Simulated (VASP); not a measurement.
# BeAg (Pm-3m) in VASP: notebook

Aim: see how the results for BeAg move with the level of theory and the settings. Levels: PBE, HSE06. Tasks: single point.

Program: VASP 6.6.1. These are calculated values, not measurements. Logs are shortened: lines on timing, memory, paths and dates and some standing lists are left out, and cuts for length are marked.

## (1) The cell of the first run

Symmetry: Pm-3m, No. 221, cubic system. Conventional cell: a = 2.947 Å, b = 2.947 Å, c = 2.947 Å, α = 90.00°, β = 90.00°, γ = 90.00°. Within 3.4 Å of Ag (site symmetry m-3m) lie 8 Be at 2.55 Å and 6 Ag at 2.95 Å. Within 3.4 Å of Be (site symmetry m-3m) lie 8 Ag at 2.55 Å and 6 Be at 2.95 Å.

## (2) Single point, PBE

The input, INCAR:

```
SYSTEM = BeAg
PREC = Accurate
ENCUT = 600
EDIFF = 1E-6
ISMEAR = -1
SIGMA = 0.0205
LREAL = .False.
LASPH = .True.
NELM = 120
ALGO = Normal
ISIF = 2
LWAVE = .False.
LCHARG = .False.
GGA = PE
NBANDS = 14
GGA_COMPAT = .False.
```

The input, KPOINTS:

```
Automatic mesh
0
Gamma
  8 8 8
  0 0 0
```

The input, POSCAR:

```
BeAg
1.0
    2.9471614219      0.0000000000      0.0000000000
    0.0000000000      2.9471614219      0.0000000000
    0.0000000000      0.0000000000      2.9471614219
Ag Be
1 1
Direct
    0.0000000000      0.0000000000      0.0000000000
    0.5000000000      0.5000000000      0.5000000000
```

Potentials or basis: VASP PAW PBE potentials, release 64 (Ag, Be).

The run is started by

```console
> cat potpaw_PBE.64/Ag/POTCAR potpaw_PBE.64/Be/POTCAR > POTCAR
> mpirun -np 1 vasp_std > vasp.out
```

OUTCAR:

```text
SYSTEM = BeAg
   PREC = Accurate
   ENCUT = 600
   EDIFF = 1E-6
   ISMEAR = -1
   LREAL = .False.
   LASPH = .True.
   NELM = 120
   ISIF = 2
   GGA = PE

 ion  position               nearest neighbor table
   1  0.000  0.000  0.000-   2 2.55   2 2.55   2 2.55   2 2.55   2 2.55   2 2.55   2 2.55   2 2.55

   2  0.500  0.500  0.500-   1 2.55   1 2.55   1 2.55   1 2.55   1 2.55   1 2.55   1 2.55   1 2.55

  LATTYP: Found a simple cubic cell.
 ALAT       =     2.9471614219

  Lattice vectors:

 A1 = (   2.9471614219,   0.0000000000,   0.0000000000)
 A2 = (   0.0000000000,   2.9471614219,   0.0000000000)
 A3 = (   0.0000000000,   0.0000000000,   2.9471614219)

Analysis of symmetry for initial positions (statically):
=====================================================================
 Subroutine PRICEL returns:
 Original cell was already a primitive cell.

 Routine SETGRP: Setting up the symmetry group for a
 simple cubic supercell.

 Subroutine GETGRP returns: Found 48 space group operations
 (whereof 48 operations were pure point group operations)
 out of a pool of 48 trial point group operations.

The static configuration has the point symmetry O_h .

Analysis of symmetry for dynamics (positions and initial velocities):
=====================================================================
 Subroutine PRICEL returns:
 Original cell was already a primitive cell.

 Routine SETGRP: Setting up the symmetry group for a
 simple cubic supercell.

 Subroutine GETGRP returns: Found 48 space group operations
 (whereof 48 operations were pure point group operations)
 out of a pool of 48 trial point group operations.

The dynamic configuration has the point symmetry O_h .

 Subroutine INISYM returns: Found 48 space group operations
 (whereof 48 operations are pure point group operations),
 and found     1 'primitive' translations

----------------------------------------------------------------------------------------

                                     Primitive cell

  volume of cell :      25.5983

  direct lattice vectors                    reciprocal lattice vectors
     2.947161422  0.000000000  0.000000000     0.339309545  0.000000000  0.000000000
     0.000000000  2.947161422  0.000000000     0.000000000  0.339309545  0.000000000
     0.000000000  0.000000000  2.947161422     0.000000000  0.000000000  0.339309545

  length of vectors
     2.947161422  2.947161422  2.947161422     0.339309545  0.339309545  0.339309545

[... 85 lines left out ...]
   NFREE  =      0    steps in history (QN), initial steepest desc. (CG)
   ISIF   =      2    stress and relaxation
   ISYM   =      2    0-nonsym 1-usesym 2-fastsym
   POTIM  = 0.5000    time-step for ionic-motion
   TEBEG  =    0.0;   TEEND  =   0.0 temperature during run
   PSTRESS=    0.0 pullay stress
   NELECT =      13.0000    total number of electrons
   NUPDOWN=      -1.0000    fix difference up-down
   EMIN   =  10.00;   EMAX   =-10.00  energy-range for DOS
   EFERMI =   0.00;   METHOD = LEGACY
   ISMEAR =    -1;   SIGMA  =   0.02  broadening in eV -4-tet -1-fermi 0-gaus
   EFERMI_NEDOS =   21; number of points for ismear=-14 and -15
   IALGO  =     38    algorithm
   IMIX   =      4    mixing-type and parameters
     AMIX     =   0.40;   BMIX     =  1.00
     AMIX_MAG =   1.60;   BMIX_MAG =  1.00
  volume/ion in A,a.u.               =      12.80        86.37
  Fermi-wavevector in a.u.,A,eV,Ry     =   1.306127  2.468222 23.211095  1.705967
  Thomas-Fermi vector in A             =   2.436950
   LORBIT       =      0    0 simple, 1 ext, 2 COOP (PROOUT), +10 PAW based schemes
   GGA     = PE    functional components
   LHFCALC =     F    Hartree Fock is set to
   AEXX    =    0.0000 exact exchange contribution
   IVDW    =     0    specifies the selected vdW correction
   LEPSILON=     F    determine dielectric tensor
   LRPA    =     F    only Hartree local field effects (RPA)
 non-spin polarized calculation
  energy-cutoff  :      600.00
  volume of cell :       25.60
 maximum number of plane-waves:       876
 NGX is ok and might be reduce to    24

 number of electron      13.0000004 magnetization

 Free energy of the ion-electron system (eV)
  ---------------------------------------------------
  ext. energy  EPLUGINS =         0.00000000
  ---------------------------------------------------
  free energy    TOTEN  =        -6.16954961 eV

  energy without entropy =       -6.16679036  energy(sigma->0) =       -6.16816998

 E-fermi :   7.9931     XC(G=0): -11.6586

 val. band max:        7.8944552920   @ k =   0.3750   0.3750   0.1250
 cond. band min:       7.9944827541   @ k =   0.3750   0.2500   0.1250
 fundamental gap:      0.1000274622
 Fermi energy:         7.9931213090

 k-point     1 :       0.0000    0.0000    0.0000
  band No.  band energies     occupation
      1      -1.1550      2.00000
      2       1.7181      2.00000
      3       1.7181      2.00000
      4       3.7329      2.00000
      5       3.7329      2.00000
      6       3.7329      2.00000
      7      12.7917      0.00000
      8      12.7917      0.00000
      9      12.7917      0.00000
     10      20.2505      0.00000
     11      20.2505      0.00000
     12      21.6029      0.00000
     13      29.6972      0.00000
     14      29.6972      0.00000
[... 377 lines left out ...]
      1       1.1377      2.00000
      2       2.3709      2.00000
      3       2.6494      2.00000
      4       2.8314      2.00000
      5       3.9643      2.00000
      6       6.4605      2.00000
      7       6.5276      2.00000
      8      12.1700      0.00000
      9      12.5237      0.00000
     10      15.5143      0.00000
     11      20.3668      0.00000
     12      21.0213      0.00000
     13      26.0444      0.00000
     14      26.8070      0.00000

 [... further k-points ...]
[... 5 lines left out ...]
  --------------------------------------------------------------------------------------
  -------------------------------------------------------------------------------------
  Total       -0.0271017     -0.0271017     -0.0271017      0.0000000     -0.0000000      0.0000000
  in kB       -1.6962723     -1.6962723     -1.6962723      0.0000000     -0.0000000      0.0000000
  external PRESSURE =      -1.6962723 kB  Pullay stress =       0.0000000 kB

 VOLUME and BASIS-vectors are now :
 -----------------------------------------------------------------------------
  energy-cutoff  :      600.00
  volume of cell :       25.60
      direct lattice vectors                 reciprocal lattice vectors
     2.947161422  0.000000000  0.000000000     0.339309545  0.000000000  0.000000000
     0.000000000  2.947161422  0.000000000     0.000000000  0.339309545  0.000000000
     0.000000000  0.000000000  2.947161422     0.000000000  0.000000000  0.339309545

 POSITION                                       TOTAL-FORCE (eV/Angst)
 -----------------------------------------------------------------------------------
      0.00000      0.00000      0.00000         0.000000      0.000000      0.000000
      1.47358      1.47358      1.47358         0.000000      0.000000      0.000000
 -----------------------------------------------------------------------------------
    total drift:                                0.000000      0.000000      0.000000

  FREE ENERGIE OF THE ION-ELECTRON SYSTEM (eV)
  ---------------------------------------------------
  free  energy   TOTEN  =        -6.1695496134 eV

  energy  without entropy=       -6.1667903554  energy(sigma->0) =       -6.16816998
```

stdout:

```text
POSCAR found type information on POSCAR AgBe
 POSCAR found :  2 types and       2 ions
 scaLAPACK will be used
 LDA part: xc-table for (Slater+PW92), standard interpolation
 POSCAR, INCAR and KPOINTS ok, starting setup
 FFT: planning ... GRIDC
 FFT: planning ... GRID_SOFT
 FFT: planning ... GRID
 WAVECAR not read
 entering main loop
```

It took 7.6 s on 1 thread of Intel Xeon 8481C, shared host; peak memory 0.15 GiB.

Results:

```
Free energy            : -6.1695 eV
Pressure               : -0.2 GPa
Band gap on the k mesh : zero (an odd number of electrons rules out a gap without spin polarisation)
```

## (3) Single point, HSE06

This run uses another cell than the first one, of 14.43 Å³/atom.

The input, POSCAR:

```
BeAg
1.0
    3.0675710000      0.0000000000      0.0000000000
    0.0000000000      3.0675710000      0.0000000000
    0.0000000000      0.0000000000      3.0675710000
Ag Be
1 1
Direct
    0.0000000000      0.0000000000      0.0000000000
    0.5000000000      0.5000000000      0.5000000000
```

The input, INCAR.step1:

```
SYSTEM = BeAg
PREC = Accurate
ENCUT = 520
EDIFF = 1E-5
ISMEAR = -1
SIGMA = 0.0205
LREAL = .FALSE.
LASPH = .TRUE.
NELM = 120
ALGO = Normal
ISIF = 2
LWAVE = .TRUE.
NBANDS = 14
GGA = PE
GGA_COMPAT = .FALSE.
```

The input, INCAR.step2:

```
SYSTEM = BeAg
PREC = Accurate
ENCUT = 520
EDIFF = 1E-6
ISMEAR = -1
SIGMA = 0.0205
LREAL = .FALSE.
LASPH = .TRUE.
NELM = 120
ALGO = Normal
ISIF = 2
LWAVE = .FALSE.
LCHARG = .TRUE.
GGA = PE
LHFCALC = .TRUE.
HFSCREEN = 0.2079
PRECFOCK = Normal
LELF = .TRUE.
LVHAR = .TRUE.
NBANDS = 14
ISTART = 1
GGA_COMPAT = .FALSE.
```

The input, KPOINTS:

```
regular mesh
0
G
  4 4 4
  0 0 0
```

Potentials or basis: VASP PAW PBE potentials, release 64 (Ag, Be).

The run is started by

```console
> cat potpaw_PBE.64/Ag/POTCAR potpaw_PBE.64/Be/POTCAR > POTCAR
> cp INCAR.step1 INCAR
> mpirun -np 1 vasp_std > vasp.out
> cp INCAR.step2 INCAR
> mpirun -np 1 vasp_std > vasp.out
```

Run time: 2.6 min. Hardware: 1 thread of Intel Xeon 8481C, shared host; peak memory 0.25 GiB.

It converged, with:

```yaml
Free_energy: -6.2219 eV
Pressure: -12.1 GPa
Band_gap_on_the_k_mesh: zero (an odd number of electrons rules out a gap without spin polarisation)
```

Levels at points of the mesh, in eV from the Fermi level:
```csv
k point,band 4,band 5,band 6,band 7,band 8,band 9
"(0.00, 0.00, 0.00)",-5.56,-5.56,-5.56,4.88,4.88,4.88
"(0.50, 0.00, 0.00)",-6.33,-5.50,-5.32,-3.05,8.46,8.46
"(0.50, 0.50, 0.00)",-6.09,-5.00,-2.17,-2.17,2.79,2.82
"(0.50, 0.50, 0.50)",-4.95,-4.95,3.56,4.23,4.23,4.23
```

Caveat: the k points lie up to 0.51 Å⁻¹ apart, too coarse for converged energies and pressures of a metal; the PAW data sets were made with another functional, which shifts forces and pressure a little.

The gap in the log of VASP goes by the Fermi energy; the results here count the filled bands.